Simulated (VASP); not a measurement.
# HgTe (P3_121) in VASP: a series of runs

HgTe is run at these levels: PBEsol; tasks: single point.

Program: VASP 6.6.1. These are calculated values, not measurements. Logs are shortened: lines on timing, memory, paths and dates and some standing lists are left out, and cuts for length are marked.

### 1 The cell of the first run

The structure is trigonal, space group P3_121 (No. 152). Conventional cell: a = 4.378 Å, b = 4.378 Å, c = 10.339 Å, α = 90.00°, β = 90.00°, γ = 120.00°. Within 3.6 Å of Hg (site symmetry 2) lie 6 Te at 2.72 to 3.52 Å. Te (site symmetry 2) has 6 Hg at 2.72 to 3.52 Å within 3.6 Å.

### 2 Single point, PBEsol (biaxial strain in the a-b plane: -3.0 %)

Input file INCAR:

```
SYSTEM = HgTe
PREC = Accurate ; ENCUT = 520
EDIFF = 1E-7 ; ISMEAR = 0
SIGMA = 0.02 ; LREAL = .False.
LASPH = .True. ; NELM = 60
ALGO = Normal ; ISIF = 2
LWAVE = .False. ; LCHARG = .True.
GGA = PS ; LELF = .True.
LVHAR = .True. ; NBANDS = 36
```

Input file KPOINTS:

```
Automatic mesh
0
Gamma
  12 12 4
  0 0 0
```

Input file POSCAR:

```
HgTe
1.0
    4.3775253588      0.0000000000      0.0000000000
   -2.1887626794      3.7910481664      0.0000000000
    0.0000000000      0.0000000000     10.3391315934
Hg Te
3 3
Direct
    0.3550562746      0.3550562746      0.0000000000
    0.0000000000      0.6449437254      0.6666666667
    0.6449437254      0.0000000000      0.3333333333
    0.4518659647      0.4518659647      0.5000000000
    0.0000000000      0.5481340353      0.1666666667
    0.5481340353      0.0000000000      0.8333333333
```

Potentials or basis: VASP PAW PBE potentials, release 64 (Hg, Te).

Started as:

```bash
> cat potpaw_PBE.64/Hg/POTCAR potpaw_PBE.64/Te/POTCAR > POTCAR
> mpirun -np 1 vasp_std > vasp.out
```

OUTCAR:

```text
SYSTEM = HgTe
   PREC = Accurate
   ENCUT = 520
   EDIFF = 1E-7
   ISMEAR = 0
   LREAL = .False.
   LASPH = .True.
   NELM = 60
   ISIF = 2
   GGA = PS

 ion  position               nearest neighbor table
   1  0.355  0.355  0.000-   6 2.72   5 2.72   6 3.04   5 3.04   5 3.52   6 3.52
   2  0.000  0.645  0.667-   6 2.72   4 2.72   6 3.04   4 3.04   6 3.52   4 3.52
   3  0.645  0.000  0.333-   5 2.72   4 2.72   5 3.04   4 3.04   5 3.52   4 3.52
   4  0.452  0.452  0.500-   3 2.72   2 2.72   3 3.04   2 3.04   2 3.52   3 3.52
   5  0.000  0.548  0.167-   3 2.72   1 2.72   3 3.04   1 3.04   3 3.52   1 3.52
   6  0.548  0.000  0.833-   2 2.72   1 2.72   2 3.04   1 3.04   2 3.52   1 3.52

  LATTYP: Found a hexagonal cell.
 ALAT       =     4.3775253588
 C/A-ratio  =     2.3618667503

  Lattice vectors:

 A1 = (   4.3775253588,   0.0000000000,   0.0000000000)
 A2 = (  -2.1887626794,   3.7910481664,   0.0000000000)
 A3 = (   0.0000000000,   0.0000000000,  10.3391315934)

Analysis of symmetry for initial positions (statically):
=====================================================================
 Subroutine PRICEL returns:
 Original cell was already a primitive cell.

 Routine SETGRP: Setting up the symmetry group for a
 hexagonal supercell.

 Subroutine GETGRP returns: Found  6 space group operations
 (whereof  2 operations were pure point group operations)
 out of a pool of 24 trial point group operations.

The static configuration has the point symmetry C_2 .
 The point group associated with its full space group is D_3 .

Analysis of symmetry for dynamics (positions and initial velocities):
=====================================================================
 Subroutine PRICEL returns:
 Original cell was already a primitive cell.

 Routine SETGRP: Setting up the symmetry group for a
 hexagonal supercell.

 Subroutine GETGRP returns: Found  6 space group operations
 (whereof  2 operations were pure point group operations)
 out of a pool of 24 trial point group operations.

The dynamic configuration has the point symmetry C_2 .
 The point group associated with its full space group is D_3 .

 Subroutine INISYM returns: Found  6 space group operations
 (whereof  2 operations are pure point group operations),
 and found     1 'primitive' translations

----------------------------------------------------------------------------------------

                                     Primitive cell

  volume of cell :     171.5821

  direct lattice vectors                    reciprocal lattice vectors
     4.377525359  0.000000000  0.000000000     0.228439568  0.131889646  0.000000000
    -2.188762679  3.791048166  0.000000000     0.000000000  0.263779292  0.000000000
     0.000000000  0.000000000 10.339131593     0.000000000  0.000000000  0.096719922

  length of vectors
     4.377525359  4.377525359 10.339131593     0.263779292  0.263779292  0.096719922

  position of ions in fractional coordinates (direct lattice)
     0.355056275  0.355056275  0.000000000
     0.000000000  0.644943725  0.666666667
     0.644943725  0.000000000  0.333333333
     0.451865965  0.451865965  0.500000000
     0.000000000  0.548134035  0.166666667
     0.548134035  0.000000000  0.833333333

  ion indices of the primitive-cell ions
   primitive index   ion index
                 1           1
                 2           2
                 3           3
                 4           4
                 5           5
                 6           6

----------------------------------------------------------------------------------------

 KPOINTS: Automatic mesh

Automatic generation of k-mesh.
 Grid dimensions read from file:
 generate k-points for:   12   12    4

 Generating k-lattice:

  Cartesian coordinates                     Fractional coordinates (reciprocal lattice)
     0.019036631  0.010990804  0.000000000     0.083333333  0.000000000  0.000000000
     0.000000000  0.021981608  0.000000000     0.000000000  0.083333333  0.000000000
     0.000000000  0.000000000  0.024179980     0.000000000  0.000000000  0.250000000

  Length of vectors
     0.021981608  0.021981608  0.024179980

  Shift w.r.t. Gamma in fractional coordinates (k-lattice)
     0.000000000  0.000000000  0.000000000

 Subroutine IBZKPT returns following result:
 ===========================================

 Found     69 irreducible k-points:

 Following reciprocal coordinates:
            Coordinates               Weight
  0.000000  0.000000  0.000000      1.000000
  0.083333  0.000000  0.000000      6.000000
  0.166667  0.000000  0.000000      6.000000
  0.250000 -0.000000  0.000000      6.000000
  0.333333  0.000000  0.000000      6.000000
  0.416667  0.000000  0.000000      6.000000
[... 16 lines left out ...]
  0.166667  0.000000  0.250000      6.000000
  0.000000  0.166667  0.250000      6.000000
 [... further k-points ...]
   k-points           NKPTS =     69   k-points in BZ     NKDIM =     69   number of bands    NBANDS=     36
   number of dos      NEDOS =    301   number of ions     NIONS =      6
   total plane-waves  NPLWV = 103680
   dimension x,y,z NGX =    36 NGY =   36 NGZ =   80
   dimension x,y,z NGXF=    72 NGYF=   72 NGZF=  160
   ions per type =               3   3
   NGX,Y,Z   is equivalent  to a cutoff of  13.67, 13.67, 12.86 a.u.
   NGXF,Y,Z  is equivalent  to a cutoff of  27.34, 27.34, 25.73 a.u.
 SYSTEM =  HgTe
   PREC   = accura    normal or accurate (medium, high low for compatibility)
   ISTART =      0    job   : 0-new  1-cont  2-samecut
   ICHARG =      2    charge: 1-file 2-atom 10-const
   ISPIN  =      1    spin polarized calculation?
   LNONCOLLINEAR =      F non collinear calculations
   LSORBIT =      F    spin-orbit coupling
   LASPH  =      T    aspherical Exc in radial PAW
   ENCUT  =  520.0 eV  38.22 Ry    6.18 a.u.   8.14  8.14 19.22*2*pi/ulx,y,z
   NELM   =     60;   NELMIN=  2; NELMDL= -5     # of ELM steps
   EDIFF  = 0.1E-06   stopping-criterion for ELM
   LREAL  =      F    real-space projection
   EDIFFG = 0.1E-05   stopping-criterion for IOM
   NSW    =      0    number of steps for IOM
   IBRION =     -1    ionic relax: 0-MD 1-quasi-New 2-CG
   NFREE  =      0    steps in history (QN), initial steepest desc. (CG)
   ISIF   =      2    stress and relaxation
   ISYM   =      2    0-nonsym 1-usesym 2-fastsym
   POTIM  = 0.5000    time-step for ionic-motion
   TEBEG  =    0.0;   TEEND  =   0.0 temperature during run
   PSTRESS=    0.0 pullay stress
   NELECT =      54.0000    total number of electrons
   NUPDOWN=      -1.0000    fix difference up-down
   EMIN   =  10.00;   EMAX   =-10.00  energy-range for DOS
   EFERMI =   0.00;   METHOD = LEGACY
   ISMEAR =     0;   SIGMA  =   0.02  broadening in eV -4-tet -1-fermi 0-gaus
   EFERMI_NEDOS =   21; number of points for ismear=-14 and -15
   IALGO  =     38    algorithm
   IMIX   =      4    mixing-type and parameters
     AMIX     =   0.40;   BMIX     =  1.00
     AMIX_MAG =   1.60;   BMIX_MAG =  1.00
  volume/ion in A,a.u.               =      28.60       192.98
  Fermi-wavevector in a.u.,A,eV,Ry     =   1.113565  2.104332 16.871579  1.240026
  Thomas-Fermi vector in A             =   2.250151
   LORBIT       =      0    0 simple, 1 ext, 2 COOP (PROOUT), +10 PAW based schemes
   GGA     = PS    functional components
   LHFCALC =     F    Hartree Fock is set to
   AEXX    =    0.0000 exact exchange contribution
   IVDW    =     0    specifies the selected vdW correction
   LEPSILON=     F    determine dielectric tensor
   LRPA    =     F    only Hartree local field effects (RPA)
 non-spin polarized calculation
 Gauss-broadening in eV      SIGMA  =   0.02
  energy-cutoff  :      520.00
  volume of cell :      171.58
 maximum number of plane-waves:      4658
 NGX is ok and might be reduce to    36
   NGX = 17   NGY = 17   NGZ = 39

 number of electron      53.9999999 magnetization

 Free energy of the ion-electron system (eV)
  ---------------------------------------------------
  ext. energy  EPLUGINS =         0.00000000
  ---------------------------------------------------
  free energy    TOTEN  =       -12.82615123 eV

  energy without entropy =      -12.82615123  energy(sigma->0) =      -12.82615123

 E-fermi :   4.5518     XC(G=0):  -9.9393

 val. band max:        4.4689640204   @ k =   0.0000   0.0000   0.5000
 cond. band min:       4.6379107117   @ k =   0.5000  -0.0000   0.0000
 fundamental gap:      0.1689466913
 Fermi energy:         4.5518101150

 k-point     1 :       0.0000    0.0000    0.0000
  band No.  band energies     occupation
      1      -8.1077      2.00000
      2      -7.1668      2.00000
      3      -7.1668      2.00000
      4      -3.1834      2.00000
      5      -3.1834      2.00000
      6      -2.9522      2.00000
[... 28 lines left out ...]
     35       8.9755      0.00000
     36       9.8531      0.00000

 k-point     2 :       0.0833    0.0000    0.0000
  band No.  band energies     occupation
      1      -8.0606      2.00000
      2      -7.1531      2.00000
      3      -7.1427      2.00000
      4      -3.2020      2.00000
      5      -3.1957      2.00000
      6      -2.9720      2.00000
[... 28 lines left out ...]
     35       9.2834      0.00000
     36      10.2870      0.00000

 k-point     3 :       0.1667    0.0000    0.0000
  band No.  band energies     occupation
      1      -7.9252      2.00000
      2      -7.1182      2.00000
      3      -7.0749      2.00000
      4      -3.2287      2.00000
      5      -3.2046      2.00000
      6      -2.9608      2.00000
[... 28 lines left out ...]
     35       9.5584      0.00000
     36       9.9030      0.00000

 k-point     4 :       0.2500   -0.0000    0.0000
  band No.  band energies     occupation
      1      -7.7208      2.00000
      2      -7.0764      2.00000
      3      -6.9784      2.00000
      4      -3.2316      2.00000
      5      -3.1927      2.00000
      6      -2.9460      2.00000
[... 28 lines left out ...]
     35       9.9602      0.00000
     36      10.2141      0.00000

 k-point     5 :       0.3333    0.0000    0.0000
  band No.  band energies     occupation
      1      -7.4843      2.00000
      2      -7.0432      2.00000
      3      -6.8798      2.00000
      4      -3.2062      2.00000
      5      -3.1648      2.00000
      6      -2.9540      2.00000
[... 655 lines left out ...]
 k-point    22 :       0.0000    0.0833    0.2500
  band No.  band energies     occupation
      1      -7.9942      2.00000
      2      -7.5056      2.00000
      3      -6.8247      2.00000
      4      -3.4122      2.00000
      5      -3.0663      2.00000
      6      -2.9866      2.00000
[... 28 lines left out ...]
     35       9.5577      0.00000
     36      10.2240      0.00000

 k-point    23 :       0.1667    0.0000    0.2500
  band No.  band energies     occupation
      1      -7.8666      2.00000
      2      -7.4068      2.00000
      3      -6.8255      2.00000
      4      -3.3954      2.00000
      5      -3.0517      2.00000
      6      -2.9451      2.00000
[... 28 lines left out ...]
     35       9.5367      0.00000
     36       9.7331      0.00000

 k-point    24 :       0.0000    0.1667    0.2500
  band No.  band energies     occupation
      1      -7.8610      2.00000
      2      -7.4229      2.00000
      3      -6.8115      2.00000
      4      -3.3979      2.00000
      5      -3.0629      2.00000
      6      -2.9795      2.00000
[... 28 lines left out ...]
     35       9.6323      0.00000
     36      10.1771      0.00000

 [... further k-points ...]
[... 5 lines left out ...]
  --------------------------------------------------------------------------------------
  -------------------------------------------------------------------------------------
  Total        2.4630351      2.4630351      1.3414686      0.0000000     -0.0000000      0.0000000
  in kB       22.9990100     22.9990100     12.5261916      0.0000000     -0.0000000      0.0000000
  external PRESSURE =      19.5080705 kB  Pullay stress =       0.0000000 kB

 VOLUME and BASIS-vectors are now :
 -----------------------------------------------------------------------------
  energy-cutoff  :      520.00
  volume of cell :      171.58
      direct lattice vectors                 reciprocal lattice vectors
     4.377525359  0.000000000  0.000000000     0.228439568  0.131889646  0.000000000
    -2.188762679  3.791048166  0.000000000     0.000000000  0.263779292  0.000000000
     0.000000000  0.000000000 10.339131593     0.000000000  0.000000000  0.096719922

 POSITION                                       TOTAL-FORCE (eV/Angst)
 -----------------------------------------------------------------------------------
      0.77713      1.34604      0.00000         0.001009      0.001747     -0.000000
     -1.41163      2.44501      6.89275         0.001009     -0.001747     -0.000000
      2.82326      0.00000      3.44638        -0.002018      0.000000      0.000000
      0.98903      1.71305      5.16957        -0.071327     -0.123542     -0.000000
     -1.19974      2.07800      1.72319        -0.071327      0.123542     -0.000000
      2.39947      0.00000      8.61594         0.142654      0.000000     -0.000000
 -----------------------------------------------------------------------------------
    total drift:                                0.000000      0.000000      0.000000

  FREE ENERGIE OF THE ION-ELECTRON SYSTEM (eV)
  ---------------------------------------------------
  free  energy   TOTEN  =       -12.8261512278 eV

  energy  without entropy=      -12.8261512278  energy(sigma->0) =      -12.82615123
```

Wall time 5.1 min (1 thread of AMD EPYC 9R45 (Zen 5), shared host); peak memory 0.51 GiB.

What came out:

| Item | Value |
| --- | --- |
| Free energy | -12.8262 eV |
| Pressure | 2.0 GPa |
| Largest force | 0.143 eV/Å |
| Band gap on the k mesh | 0.17 eV, indirect (least direct gap 0.57 eV) |

Forces in eV/Å, atoms in the order of the input:
```
Hg   0.001  0.002  0.000
Hg   0.001 -0.002  0.000
Hg  -0.002  0.000  0.000
Te  -0.071 -0.124  0.000
Te  -0.071  0.124  0.000
Te   0.143  0.000  0.000
```

Caveat: the cell differs from its parent crystal (biaxial strain in the a-b plane: -3.0 %); the PAW data sets were made with another functional, which shifts forces and pressure a little; spin-orbit coupling is left out, which moves the levels of the heavy elements.

### 3 Single point, PBEsol (biaxial strain in the a-b plane: -3.0 %, then relaxed in part)

Input file INCAR:

```
ALGO = Normal
EDIFF = 1E-6
ENCUT = 520
GGA = PS
ISIF = 2
ISMEAR = 0
LASPH = True
LCHARG = False
LREAL = False
LWAVE = False
NBANDS = 36
NELM = 80
PREC = Accurate
SIGMA = 0.02
```

Input file KPOINTS:

```
k-points
0
Gamma
  12 12 4
```

Input file POSCAR:

```
HgTe
1.0
    4.3775253588      0.0000000000      0.0000000000
   -2.1887626794      3.7910481664      0.0000000000
    0.0000000000      0.0000000000     10.4363395550
Hg Te
3 3
Direct
    0.3533377184      0.3533377184      0.0000000000
    0.0000000000      0.6466622816      0.6666666667
    0.6466622816      0.0000000000      0.3333333333
    0.4483577584      0.4483577584      0.5000000000
    0.0000000000      0.5516422416      0.1666666667
    0.5516422416      0.0000000000      0.8333333333
```

Potentials or basis: VASP PAW PBE potentials, release 64 (Hg, Te).

Started as:

```bash
> cat potpaw_PBE.64/Hg/POTCAR potpaw_PBE.64/Te/POTCAR > POTCAR
> mpirun -np 1 vasp_std > vasp.out
```

Run time: 4.4 min. Hardware: 1 thread of AMD EPYC 9R45 (Zen 5), shared host; peak memory 0.5 GiB.

It converged, with:

```
Free energy            : -12.8378 eV
Pressure               : 1.1 GPa
Largest force          : 0.030 eV/Å
Band gap on the k mesh : 0.12 eV, indirect (least direct gap 0.54 eV)
```

Forces in eV/Å, atoms in the order of the input:
```
Hg   0.003  0.005  0.000
Hg   0.003 -0.005  0.000
Hg  -0.006  0.000  0.000
Te  -0.015 -0.026  0.000
Te  -0.015  0.026  0.000
Te   0.030  0.000  0.000
```

Stress tensor (GPa, compression positive):
```
1.59 0.00 0.00
0.00 1.59 0.00
0.00 0.00 0.23
```

Levels at points of the mesh, in eV from the valence-band top:
| k point | band 23 | band 24 | band 25 | band 26 | band 27 | band 28 | band 29 | band 30 | band 31 | band 32 |
| --- | --- | --- | --- | --- | --- | --- | --- | --- | --- | --- |
| (0.00, 0.00, 0.00) | -1.10 | -1.10 | -0.45 | -0.15 | -0.15 | 0.39 | 2.27 | 2.27 | 3.54 | 3.54 |
| (0.50, 0.00, 0.00) | -2.73 | -2.31 | -1.67 | -1.15 | -0.99 | 0.12 | 1.25 | 1.52 | 2.84 | 3.87 |
| (0.00, 0.00, 0.50) | -1.18 | -1.13 | -0.16 | -0.16 | 0.00 | 1.37 | 1.37 | 2.20 | 3.18 | 4.15 |
| (0.50, 0.00, 0.50) | -2.85 | -2.08 | -2.05 | -1.20 | -1.10 | 0.66 | 1.08 | 2.30 | 2.93 | 3.50 |

Caveat: the cell differs from its parent crystal (biaxial strain in the a-b plane: -3.0 %, then relaxed in part); the PAW data sets were made with another functional, which shifts forces and pressure a little; spin-orbit coupling is left out, which moves the levels of the heavy elements. A k mesh can miss the band edges.

(Part 1 of 2 ends here.)
